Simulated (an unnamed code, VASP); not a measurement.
**Tl12F: VASP beside the unnamed code**

```
Tl F
1.0
     6.92000    0.00000    0.00000
    -5.19000    8.98934    0.00000
     0.00000    0.00000    5.53254
Tl F
12 1
Direct
  0.00552 0.99682 0.96823
  0.17974 0.22079 0.53527
  0.00520 0.35556 0.98384
  0.16861 0.55186 0.47818
  0.99260 0.67305 0.98915
  0.17610 0.88789 0.45085
  0.48790 0.00051 0.96583
  0.65918 0.22507 0.53344
  0.49044 0.33365 0.05076
  0.67312 0.54913 0.50979
  0.49778 0.67052 0.01955
  0.66360 0.86890 0.51411
  0.83622 0.11542 0.24959
```

Alike in both runs: functional PBE; k mesh 2 × 2 × 3; occupations fermi-dirac, width 0.05 eV; no spin polarisation.

The unnamed code relaxed the structure, and its values are those at the end. VASP's run is a single point on that final structure, the one shown.

|  | VASP | unnamed code |
| --- | --- | --- |
| version | VASP 6.6.1 | unnamed code |
| potentials or method | VASP PAW PBE potentials, release 64 (Tl_d, F) | scalar-relativistic, plane waves, PAW |
| plane-wave cutoff (eV) | 520 | 420 |
| valence electrons in the cell | 163 | 163 |

|  | VASP | unnamed code | unnamed code less VASP |
| --- | --- | --- | --- |
| rms of the force components (eV/Å) | 0.031 | 0.031 | +0.0001 |

The functional is the same, so the differences come from potentials, cutoffs and numerics.

The k mesh is coarse, so the values compare programs but aren't converged. Spin-orbit coupling is off throughout.

Run times:

|  | VASP | unnamed code |
| --- | --- | --- |
| wall time | not given | 30 s |
| run on | 1 core | 2 threads |
| processor | Intel Xeon Platinum 8488C (Sapphire Rapids) | Arm Neoverse V2 |
| launch command | `mpirun -np 1 vasp_std > vasp.out` | `dft run input.yaml --threads 2 --pin off --max-ram 5120MiB --backend cpu --events-out ev --progress --plain --runs-dir out` |

Each run was timed once on a host shared with other jobs, which can slow it. The unnamed code's time covers its whole relaxation, of 4 steps. The unnamed code was a development build. These times show the scale of the cost.
